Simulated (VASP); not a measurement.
Input of a VASP 6.6.1 run:

File INCAR:

```
SYSTEM = Te2Mo
PREC = Accurate ; ENCUT = 520
EDIFF = 1E-6 ; ISMEAR = 0
SIGMA = 0.02 ; LREAL = .False.
LASPH = .True. ; NELM = 100
ALGO = Normal ; ISIF = 2
LWAVE = .False. ; LCHARG = .False.
LDIPOL = .True. ; IDIPOL = 3
DIPOL = 0.5 0.5 0.500 ; GGA = PE
IVDW = 12 ; IBRION = 2
NSW = 70 ; EDIFFG = -0.01
KPAR = 4
```

File KPOINTS:

```
regular mesh
0
Gamma
  12 12 1
  0 0 0
```

Contents of POSCAR:

```
Te2Mo
1.0
    3.5038922592      0.0000000000      0.0000000000
   -1.7519461296      3.0344597086      0.0000000000
    0.0000000000      0.0000000000     47.1356669931
Te Mo
4 2
Selective dynamics
Direct
    0.3333333333      0.6666666667      0.3878998201  F F T
    0.3333333333      0.6666666667      0.4649946610  T T T
    0.8333333333      0.6666666667      0.5350053390  F F T
    0.8333333333      0.6666666667      0.6121001799  T T T
    0.6666666667      0.3333333333      0.4264472406  T T T
    0.1666666667      0.3333333333      0.5735527594  T T T
```

Potentials or basis: VASP PAW PBE potentials, release 64 (Te, Mo_sv).

Command:

```bash
$ cat potpaw_PBE.64/Te/POTCAR potpaw_PBE.64/Mo_sv/POTCAR > POTCAR
$ mpirun -np 4 vasp_std > vasp.out
```

(1) Estimate the dispersion energy per atom.

(2) Predict the energy gained by relaxing.

## Answers

(1) -0.467 eV.

(2) 0.4 meV/atom.

Cost: the PBE+D3(BJ) relaxation behind this (6 atoms in its input) took 21 min of wall time on 4 MPI ranks of AMD EPYC 9R45 (Zen 5). The host was shared with other jobs.
